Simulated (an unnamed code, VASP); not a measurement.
One calculation of Si, two programs

INCAR

```
  PREC = Accurate
  ENCUT = 520
  EDIFF = 1E-7
  ISMEAR = 0
  SIGMA = 0.15
  LREAL = False
  LASPH = True
  NELM = 60
  ALGO = Normal
  ISIF = 2
  LWAVE = False
  LCHARG = False
  NBANDS = 11
```

The input KPOINTS:

```
Automatic mesh
0
Gamma
  26 26 26
```

POSCAR

```
Si
1.0
   -2.4419758376      2.4419758376      1.3052992358
    2.4419758376     -2.4419758376      1.3052992358
    2.4419758376      2.4419758376     -1.3052992358
Si
2
Direct
    0.2500000000      0.7500000000      0.5000000000
    0.5000000000      0.5000000000      0.0000000000
```

Input for the unnamed code:

```yaml
crystal:
  lattice:
    - [-2.4419758376, 2.4419758376, 1.3052992358]
    - [2.4419758376, -2.4419758376, 1.3052992358]
    - [2.4419758376, 2.4419758376, -1.3052992358]
  atoms:
    - { symbol: Si, position: [0.25, 0.75, 0.5] }
    - { symbol: Si, position: [0.5, 0.5, 0.0] }
basis:
  ecutwfc: 420
kpoints:
  mp_grid: { grid: [26, 26, 26] }
hamiltonian:
  xc: lda
scf:
  occupations: { method: gaussian, width: 0.15 }
output:
  forces: true
  stress: true
  eigenvalues: true
```

Change from the starting cell: strain +0.025 along x and y, +0.000 along z, atoms carried along.

Alike in both runs: task single point; functional LDA; k mesh 26 × 26 × 26; occupations gaussian, width 0.15 eV; no spin polarisation.

|  | VASP | unnamed code |
| --- | --- | --- |
| version | VASP 6.6.1 | unnamed code |
| potentials or method | VASP PAW LDA potentials, release 64 (Si) | scalar-relativistic, plane waves, PAW |
| plane-wave cutoff (eV) | 520 | 420 |
| valence electrons in the cell | 8 | 8 |

|  | VASP | unnamed code | unnamed code less VASP |
| --- | --- | --- | --- |
| gap on the k mesh at the Fermi level (eV) | none | none | - |
| pressure (GPa) | -5.2 | -5.3 | -0.06 |
| traceless stress, the component that is largest in VASP (GPa) | 1.77 | 1.76 | -0.009 |

LDA's correlation is that of Perdew and Zunger in VASP and of Perdew and Wang (1992) in the unnamed code. A gap of «none» marks a metal or a gap that the smearing closes.

Cost of the runs:

|  | unnamed code | VASP |
| --- | --- | --- |
| wall time | 9.4 s | not given |
| run on | 2 threads | 1 core |
| processor | virtual AMD Turin (Zen 5) | Intel Xeon 6975P-C (Granite Rapids) |
| launch command | `dft run input.yaml --threads 2 --pin off --max-ram 5120MiB --backend cpu --events-out ev --progress --plain --runs-dir out` | `mpirun -np 1 vasp_std > vasp.out` |

Each run was timed once on a shared host, so it is rough. A time includes anything else that the run computed. The unnamed code was a development build. These times show the scale of the cost.
